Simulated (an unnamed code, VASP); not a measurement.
# One calculation of In2SnTe2, two programs

```xyz
5
Lattice="4.4738 0.0000 0.0000 -2.2369 3.8745 0.0000 0.0000 0.0000 9.8098" Properties=species:S:1:pos:R:3 pbc="T T T"
In    2.2369    1.2915    6.0787
In    0.0000    2.5830    3.7311
Sn    0.0000    0.0000    0.0000
Te    2.2369    1.2915    1.8741
Te    0.0000    2.5830    7.9357
```

Change from the starting cell: relaxed end of: species swapped into the EuMn2P2 type (P-3m1, No. 164).

Alike in both runs: functional PBE; k mesh 12 × 12 × 4; occupations gaussian, width 0.1 eV; no spin polarisation.

The unnamed code relaxed the structure, and its values are those at the end. VASP's run is a single point on that final structure, the one shown.

```csv
,VASP,unnamed code
version,VASP 6.6.1,unnamed code
potentials or method,"VASP PAW PBE potentials, release 64 (In_d, Sn_d, Te)","scalar-relativistic, plane waves, PAW"
plane-wave cutoff (eV),520,420
valence electrons in the cell,52,72
```

The unnamed code gave:

| Property | Result |
| --- | --- |
| gap on the k mesh at the Fermi level (eV) | none |
| pressure (GPa) | 0.0 |

What did VASP give for the same quantities?

gap on the k mesh at the Fermi level (eV): none; pressure (GPa): 0.1.

A gap of «none» marks a metal or a gap that the smearing closes. The functional is the same, so the differences come from potentials, cutoffs and numerics. VASP's potentials hold 52 valence electrons a cell and the unnamed code's 72, so a difference there can come from the potentials and not from the codes.

Spin-orbit coupling is off throughout.

Run times:

- unnamed code: 63 s of wall time on 1 thread of an Arm Neoverse V2, started by `dft run input.yaml --threads 1 --pin off --max-ram 3072MiB --backend cpu --events-out ev --progress --plain --runs-dir out`.

Each run was timed once on a shared host, so it is rough. The unnamed code's time covers its whole relaxation, of 2 steps. The unnamed code was a development build.
